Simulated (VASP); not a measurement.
# RuCl6 (P1) in VASP: single point with PBE

Aim: the single point of RuCl6 with PBE.

Everything below comes from runs of VASP 6.6.1. Logs are shortened: lines on timing, memory, paths and dates and some standing lists are left out, and cuts for length are marked.

### 1 The cell of the first run

The typed cell holds 7 atoms: a = 6.184 Å, b = 6.184 Å, c = 5.707 Å, α = 90.00°, β = 90.00°, γ = 120.00°.

### 2 Single point, PBE

INCAR

```
SYSTEM = RuCl6
PREC = Accurate
ENCUT = 400
EDIFF = 1E-6
ISMEAR = 1
SIGMA = 0.15
LREAL = .False.
LASPH = .True.
NELM = 120
ALGO = Normal
ISIF = 2
LWAVE = .False.
LCHARG = .True.
GGA = PE
LELF = .True.
LVHAR = .True.
NBANDS = 37
GGA_COMPAT = .False.
```

KPOINTS

```
Automatic mesh
0
Gamma
  3 3 3
  0 0 0
```

POSCAR

```
RuCl6
1.0
    6.1835981800      0.0000000000      0.0000000000
   -3.0917990900      5.3551531100      0.0000000000
    0.0000000000      0.0000000000      5.7070800000
Cl Ru
6 1
Direct
    0.3016097775      0.0006968988      0.2646458434
    0.3029429177      0.3030974029      0.7308504524
   -0.0002336128      0.3038051325      0.2660915915
    0.6979766824      0.0012091158      0.7319019534
    0.6967907195      0.6986662983      0.2659363457
    0.0001432270      0.6983411908      0.7307137801
   -0.0001772550      0.0009932489      0.4984009336
```

Potentials or basis: VASP PAW PBE potentials, release 64 (Cl, Ru_pv).

On the command line:

```bash
$ cat potpaw_PBE.64/Cl/POTCAR potpaw_PBE.64/Ru_pv/POTCAR > POTCAR
$ mpirun -np 1 vasp_std > vasp.out
```

OUTCAR:

```text
SYSTEM = RuCl6
   PREC = Accurate
   ENCUT = 400
   EDIFF = 1E-6
   ISMEAR = 1
   LREAL = .False.
   LASPH = .True.
   NELM = 120
   ISIF = 2
   GGA = PE

 ion  position               nearest neighbor table
   1  0.302  0.001  0.265-   7 2.29
   2  0.303  0.303  0.731-   7 2.29
   3  1.000  0.304  0.266-   7 2.29
   4  0.698  0.001  0.732-   7 2.29
   5  0.697  0.699  0.266-   7 2.29
   6  0.000  0.698  0.731-   7 2.29
   7  1.000  0.001  0.498-   2 2.29   4 2.29   5 2.29   6 2.29   3 2.29   1 2.29

  LATTYP: Found a hexagonal cell.
 ALAT       =     6.1835981800
 C/A-ratio  =     0.9229383660

  Lattice vectors:

 A1 = (   6.1835981800,   0.0000000000,   0.0000000000)
 A2 = (  -3.0917990900,   5.3551531100,   0.0000000000)
 A3 = (   0.0000000000,   0.0000000000,   5.7070800000)

Analysis of symmetry for initial positions (statically):
=====================================================================
 Subroutine PRICEL returns:
 Original cell was already a primitive cell.

 Routine SETGRP: Setting up the symmetry group for a
 hexagonal supercell.

 Subroutine GETGRP returns: Found  1 space group operations
 (whereof  1 operations were pure point group operations)
 out of a pool of 24 trial point group operations.

The static configuration has the point symmetry C_1 .

Analysis of symmetry for dynamics (positions and initial velocities):
=====================================================================
 Subroutine PRICEL returns:
 Original cell was already a primitive cell.

 Routine SETGRP: Setting up the symmetry group for a
 hexagonal supercell.

 Subroutine GETGRP returns: Found  1 space group operations
 (whereof  1 operations were pure point group operations)
 out of a pool of 24 trial point group operations.

The dynamic configuration has the point symmetry C_1 .

 Subroutine INISYM returns: Found  1 space group operations
 (whereof  1 operations are pure point group operations),
 and found     1 'primitive' translations

----------------------------------------------------------------------------------------

                                     Primitive cell

  volume of cell :     188.9849

  direct lattice vectors                    reciprocal lattice vectors
     6.183598180  0.000000000  0.000000000     0.161718141  0.093368012  0.000000000
    -3.091799090  5.355153110  0.000000000     0.000000000  0.186736024  0.000000000
     0.000000000  0.000000000  5.707080000     0.000000000  0.000000000  0.175220954

  length of vectors
     6.183598180  6.183598179  5.707080000     0.186736024  0.186736024  0.175220954

  position of ions in fractional coordinates (direct lattice)
     0.301609777  0.000696899  0.264645843
     0.302942918  0.303097403  0.730850452
     0.999766387  0.303805133  0.266091592
     0.697976682  0.001209116  0.731901953
     0.696790720  0.698666298  0.265936346
     0.000143227  0.698341191  0.730713780
     0.999822745  0.000993249  0.498400934

  ion indices of the primitive-cell ions
   primitive index   ion index
                 1           1
                 2           2
                 3           3
                 4           4
                 5           5
                 6           6
                 7           7

----------------------------------------------------------------------------------------

 KPOINTS: Automatic mesh

Automatic generation of k-mesh.
 Grid dimensions read from file:
 generate k-points for:    3    3    3

 Generating k-lattice:

  Cartesian coordinates                     Fractional coordinates (reciprocal lattice)
     0.053906047  0.031122671  0.000000000     0.333333333  0.000000000  0.000000000
     0.000000000  0.062245341  0.000000000     0.000000000  0.333333333  0.000000000
     0.000000000  0.000000000  0.058406985     0.000000000  0.000000000  0.333333333

  Length of vectors
     0.062245341  0.062245341  0.058406985

  Shift w.r.t. Gamma in fractional coordinates (k-lattice)
     0.000000000  0.000000000  0.000000000

 Subroutine IBZKPT returns following result:
 ===========================================

 Found     14 irreducible k-points:

 Following reciprocal coordinates:
            Coordinates               Weight
  0.000000  0.000000  0.000000      1.000000
  0.333333 -0.000000  0.000000      2.000000
  0.000000  0.333333  0.000000      2.000000
 -0.333333  0.333333  0.000000      2.000000
  0.333333  0.333333  0.000000      2.000000
  0.000000  0.000000  0.333333      2.000000
  0.333333 -0.000000  0.333333      2.000000
  0.000000  0.333333  0.333333      2.000000
 -0.333333  0.333333  0.333333      2.000000
 -0.333333  0.000000  0.333333      2.000000
  0.000000 -0.333333  0.333333      2.000000
  0.333333 -0.333333  0.333333      2.000000
  0.333333  0.333333  0.333333      2.000000
 -0.333333 -0.333333  0.333333      2.000000
   k-points           NKPTS =     14   k-points in BZ     NKDIM =     14   number of bands    NBANDS=     37
   number of dos      NEDOS =    301   number of ions     NIONS =      7
   total plane-waves  NPLWV =  64000
   dimension x,y,z NGX =    40 NGY =   40 NGZ =   40
   dimension x,y,z NGXF=    80 NGYF=   80 NGZF=   80
   ions per type =               6   1
   NGX,Y,Z   is equivalent  to a cutoff of  10.75, 10.75, 11.65 a.u.
   NGXF,Y,Z  is equivalent  to a cutoff of  21.51, 21.51, 23.30 a.u.
 SYSTEM =  RuCl6
   PREC   = accura    normal or accurate (medium, high low for compatibility)
   ISTART =      0    job   : 0-new  1-cont  2-samecut
   ICHARG =      2    charge: 1-file 2-atom 10-const
   ISPIN  =      1    spin polarized calculation?
   LNONCOLLINEAR =      F non collinear calculations
   LSORBIT =      F    spin-orbit coupling
   LASPH  =      T    aspherical Exc in radial PAW
   ENCUT  =  400.0 eV  29.40 Ry    5.42 a.u.  10.08 10.08  9.31*2*pi/ulx,y,z
   NELM   =    120;   NELMIN=  2; NELMDL= -5     # of ELM steps
   EDIFF  = 0.1E-05   stopping-criterion for ELM
   LREAL  =      F    real-space projection
   EDIFFG = 0.1E-04   stopping-criterion for IOM
   NSW    =      0    number of steps for IOM
   IBRION =     -1    ionic relax: 0-MD 1-quasi-New 2-CG
   NFREE  =      0    steps in history (QN), initial steepest desc. (CG)
   ISIF   =      2    stress and relaxation
   ISYM   =      2    0-nonsym 1-usesym 2-fastsym
   POTIM  = 0.5000    time-step for ionic-motion
   TEBEG  =    0.0;   TEEND  =   0.0 temperature during run
   PSTRESS=    0.0 pullay stress
   NELECT =      56.0000    total number of electrons
   NUPDOWN=      -1.0000    fix difference up-down
   EMIN   =  10.00;   EMAX   =-10.00  energy-range for DOS
   EFERMI =   0.00;   METHOD = LEGACY
   ISMEAR =     1;   SIGMA  =   0.15  broadening in eV -4-tet -1-fermi 0-gaus
   EFERMI_NEDOS =   21; number of points for ismear=-14 and -15
   IALGO  =     38    algorithm
   IMIX   =      4    mixing-type and parameters
     AMIX     =   0.40;   BMIX     =  1.00
     AMIX_MAG =   1.60;   BMIX_MAG =  1.00
  volume/ion in A,a.u.               =      27.00       182.19
  Fermi-wavevector in a.u.,A,eV,Ry     =   1.091428  2.062500 16.207468  1.191215
  Thomas-Fermi vector in A             =   2.227673
   LORBIT       =      0    0 simple, 1 ext, 2 COOP (PROOUT), +10 PAW based schemes
   GGA     = PE    functional components
   LHFCALC =     F    Hartree Fock is set to
   AEXX    =    0.0000 exact exchange contribution
   IVDW    =     0    specifies the selected vdW correction
   LEPSILON=     F    determine dielectric tensor
   LRPA    =     F    only Hartree local field effects (RPA)
 non-spin polarized calculation
 Methfessel and Paxton  Order N= 1 SIGMA  =   0.15
  energy-cutoff  :      400.00
  volume of cell :      188.98
 maximum number of plane-waves:      3444
   NGX = 21   NGY = 21   NGZ = 19

 number of electron      56.0000007 magnetization

 Free energy of the ion-electron system (eV)
  ---------------------------------------------------
  ext. energy  EPLUGINS =         0.00000000
  ---------------------------------------------------
  free energy    TOTEN  =       -22.04405180 eV

  energy without entropy =      -22.04297862  energy(sigma->0) =      -22.04369407

 E-fermi :   0.1467     XC(G=0):  -8.2359

 val. band max:        0.1311651471   @ k =  -0.3333  -0.3333   0.3333
 cond. band min:       0.2140653717   @ k =   0.3333  -0.0000   0.0000
 fundamental gap:      0.0829002246
 Fermi energy:         0.1467061361

 k-point     1 :       0.0000    0.0000    0.0000
  band No.  band energies     occupation
      1     -43.6093      2.00000
      2     -43.6079      2.00000
      3     -43.5312      2.00000
      4     -14.4853      2.00000
      5     -13.5822      2.00000
      6     -13.5790      2.00000
[... 29 lines left out ...]
     36       9.3505      0.00000
     37       9.7832      0.00000

 k-point     2 :       0.3333   -0.0000    0.0000
  band No.  band energies     occupation
      1     -43.6093      2.00000
      2     -43.6080      2.00000
      3     -43.5312      2.00000
      4     -14.3573      2.00000
      5     -13.6631      2.00000
      6     -13.5905      2.00000
[... 29 lines left out ...]
     36       9.8224      0.00000
     37       9.9089      0.00000

 k-point     3 :       0.0000    0.3333    0.0000
  band No.  band energies     occupation
      1     -43.6094      2.00000
      2     -43.6079      2.00000
      3     -43.5312      2.00000
      4     -14.3567      2.00000
      5     -13.6627      2.00000
      6     -13.5919      2.00000
[... 29 lines left out ...]
     36       9.8197      0.00000
     37       9.9619      0.00000

 k-point     4 :      -0.3333    0.3333    0.0000
  band No.  band energies     occupation
      1     -43.6093      2.00000
      2     -43.6080      2.00000
      3     -43.5312      2.00000
      4     -14.3573      2.00000
      5     -13.6629      2.00000
      6     -13.5902      2.00000
[... 29 lines left out ...]
     36       9.8204      0.00000
     37       9.9399      0.00000
[... 283 lines left out ...]
      1     -43.6093      2.00000
      2     -43.6080      2.00000
      3     -43.5312      2.00000
      4     -14.2482      2.00000
      5     -13.6873      2.00000
      6     -13.6343      2.00000
[... 29 lines left out ...]
     36       9.4554      0.00000
     37       9.5739      0.00000

 k-point    13 :       0.3333    0.3333    0.3333
  band No.  band energies     occupation
      1     -43.6094      2.00000
      2     -43.6080      2.00000
      3     -43.5311      2.00000
      4     -14.1757      2.00000
      5     -13.7052      2.00000
      6     -13.7043      2.00000
[... 29 lines left out ...]
     36       9.3686      0.00000
     37       9.5353      0.00000

 k-point    14 :      -0.3333   -0.3333    0.3333
  band No.  band energies     occupation
      1     -43.6094      2.00000
      2     -43.6080      2.00000
      3     -43.5311      2.00000
      4     -14.1665      2.00000
      5     -13.6438      2.00000
      6     -13.6421      2.00000
[... 29 lines left out ...]
     36       9.2419      0.00000
     37       9.8389      0.00000

------------------------ aborting loop because EDIFF is reached ----------------------------------------

  FORCE on cell =-STRESS in cart. coord.  units (eV):
  Direction    XX          YY          ZZ          XY          YZ          ZX
  --------------------------------------------------------------------------------------
  -------------------------------------------------------------------------------------
  Total       -0.7634376     -0.7680843     -1.5221332      0.0075018      0.0052458      0.0065684
  in kB       -6.4722759     -6.5116694    -12.9043501      0.0635992      0.0444733      0.0556858
  external PRESSURE =      -8.6294318 kB  Pullay stress =       0.0000000 kB

 VOLUME and BASIS-vectors are now :
 -----------------------------------------------------------------------------
  energy-cutoff  :      400.00
  volume of cell :      188.98
      direct lattice vectors                 reciprocal lattice vectors
     6.183598180  0.000000000  0.000000000     0.161718141  0.093368012  0.000000000
    -3.091799090  5.355153110  0.000000000     0.000000000  0.186736024  0.000000000
     0.000000000  0.000000000  5.707080000     0.000000000  0.000000000  0.175220954

 POSITION                                       TOTAL-FORCE (eV/Angst)
 -----------------------------------------------------------------------------------
      1.86288      0.00373      1.51035        -0.020360      0.001077      0.024159
      0.93616      1.62313      4.17102        -0.008654     -0.012972     -0.019171
      5.24285      1.62692      1.51861         0.009930     -0.019860      0.022004
      4.31227      0.00648      4.17702         0.018783     -0.000351     -0.020626
      2.14854      3.74147      1.51772         0.007899      0.017106      0.020403
     -2.15825      3.73972      4.17024        -0.010777      0.016711     -0.021367
      6.17943      0.00532      2.84441         0.003177     -0.001711     -0.005402
 -----------------------------------------------------------------------------------
    total drift:                                0.000277     -0.000286      0.001124

  FREE ENERGIE OF THE ION-ELECTRON SYSTEM (eV)
  ---------------------------------------------------
  free  energy   TOTEN  =       -22.0440517989 eV

  energy  without entropy=      -22.0429786191  energy(sigma->0) =      -22.04369407
```

Run time: 58 s. Hardware: 1 thread of Intel Xeon 8481C, shared host; peak memory 0.25 GiB.

What came out:

- Free energy: -22.0441 eV
- Pressure: -0.9 GPa
- Largest force: 0.032 eV/Å
- Band gap on the k mesh: zero (bands 28 and 29 overlap by 0.08 eV)

Forces in eV/Å, atoms in the order of the input:
```
Cl  -0.020  0.001  0.024
Cl  -0.009 -0.013 -0.019
Cl   0.010 -0.020  0.022
Cl   0.019  0.000 -0.021
Cl   0.008  0.017  0.020
Cl  -0.011  0.017 -0.021
Ru   0.003 -0.002 -0.005
```

Stress tensor (GPa, compression positive):
```
-0.65  0.01  0.01
 0.01 -0.65  0.00
 0.01  0.00 -1.29
```

Caveat: the k points lie up to 0.39 Å⁻¹ apart.

The gap in the log of VASP goes by the Fermi energy; the results here count the filled bands.